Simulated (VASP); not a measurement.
A run of VASP 6.6.1 is set up as follows.

File INCAR:

```
  ALGO = Normal
  EDIFF = 1E-7
  ENCUT = 520
  GGA = PE
  ISIF = 2
  ISMEAR = 0
  IVDW = 12
  LASPH = T
  LCHARG = F
  LREAL = Auto
  LWAVE = F
  NBANDS = 72
  NELM = 80
  PREC = Accurate
  SIGMA = 0.1
```

The input KPOINTS:

```
k-points
0
Gamma
  3 3 3
```

POSCAR

```
Al30Cu
1.0
    8.1000000000      0.0000000000      0.0000000000
    0.0000000000      8.1000000000      0.0000000000
    0.0000000000      0.0000000000      8.1000000000
Al Cu
30 1
Direct
    0.5003713580     -0.0009212346     -0.0011746914
    0.7515149383      0.2475945679      0.0008841975
    0.7515051852      0.0011439506      0.2473348148
    0.0003728395      0.0029040741      0.0026451852
    0.2492314815      0.2475854321      0.0008850617
    0.5003750617      0.5006190123     -0.0043245679
    0.7506234568      0.7501823457      0.0002693827
    0.2492340741      0.0011330864      0.2473346914
    0.5003692593      0.2469428395      0.2466880247
    0.7452709877      0.4980187654      0.2495556790
    0.5003676543     -0.0040825926      0.5003648148
    0.7452520988      0.2498066667      0.4977628395
    0.7506243210      0.0005245679      0.7499227160
    0.0003743210      0.4931339506      0.0059660494
    0.2501243210      0.7501729630      0.0002698765
    0.2554674074      0.4980081481      0.2495550617
    0.5003717284      0.7528577778      0.2502397531
    0.0003667901      0.0062261728      0.4928753086
    0.2554790123      0.2497987654      0.4977609877
    0.5003697531      0.5033048148      0.5030514815
    0.7509266667      0.7480661728      0.5033562963
    0.2501155556      0.0005187654      0.7499223457
    0.5003708642      0.2504881481      0.7526120988
    0.7509243210      0.5036154321      0.7478096296
    0.0003696296      0.7401781481      0.2580937037
    0.2498093827      0.7480545679      0.5033586420
    0.0003708642      0.2583592593      0.7399091358
    0.2498218519      0.5036055556      0.7478141975
    0.5003717284      0.7525849383      0.7523313580
    0.0003714815      0.7480814815      0.7478307407
    0.0003732099      0.3987701235      0.3985495062
```

Potentials or basis: VASP PAW PBE potentials, release 64 (Al, Cu).

Command:

```sh
$ cat potpaw_PBE.64/Al/POTCAR potpaw_PBE.64/Cu/POTCAR > POTCAR
$ mpirun -np 1 vasp_std > vasp.out
```

(1) What does it give for the pressure?

(2) Estimate the dispersion energy per atom.

(3) Predict the band gap on the k mesh.

(4) What does it give for the largest force?

## Answers

(1) -4.8 GPa.

(2) -0.326 eV.

(3) zero (an odd number of electrons rules out a gap without spin polarisation).

(4) 0.222 eV/Å.

Timing: the PBE+D3(BJ) single point behind this (31 atoms in its input) took 12 min of wall time on one MPI rank of Intel Xeon Platinum 8375C (Ice Lake). The host was shared, so the time is rough.
